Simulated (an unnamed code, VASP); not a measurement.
Ti in VASP and in the unnamed code

```
CELL_PARAMETERS angstrom
2.93573 0.00000 0.00000
-1.46787 2.54242 0.00000
0.00000 0.00000 4.64086
ATOMIC_POSITIONS crystal
Ti 0.33333 0.66667 0.25000
Ti 0.66667 0.33333 0.75000
```

Alike in both runs: task single point; functional LDA; k mesh 9 × 9 × 4; occupations gaussian, width 0.1 eV; no spin polarisation.

|  | VASP | unnamed code |
| --- | --- | --- |
| version | VASP 6.6.1 | unnamed code |
| potentials or method | VASP PAW LDA potentials, release 64 (Ti_sv) | scalar-relativistic, plane waves, PAW |
| plane-wave cutoff (eV) | 520 | 420 |
| valence electrons in the cell | 24 | 24 |

VASP gave:

* gap on the k mesh at the Fermi level (eV): none
* pressure (GPa): -8.2
* traceless stress, the component that is largest in VASP (GPa): -0.50

Question: Which values does the unnamed code return?

Answer: gap on the k mesh at the Fermi level (eV): none; pressure (GPa): -8.2; traceless stress, the component that is largest in VASP (GPa): -0.52.

The unnamed code warns that its potentials were made for another functional, while VASP's fit it. LDA's correlation is that of Perdew and Zunger in VASP and of Perdew and Wang (1992) in the unnamed code. A gap of «none» marks a metal or a gap that the smearing closes.

Run times:

- unnamed code: 0.22 s of wall time on 4 threads of an AMD EPYC 9R45 (Zen 5), started by `dft run input.yaml --threads 4 --pin off --max-ram 10240MiB --backend cpu --events-out ev --progress --plain --runs-dir out`.

Each run was timed once on a shared host, so it is rough. A run may also have computed things that aren't shown. The unnamed code was a development build.
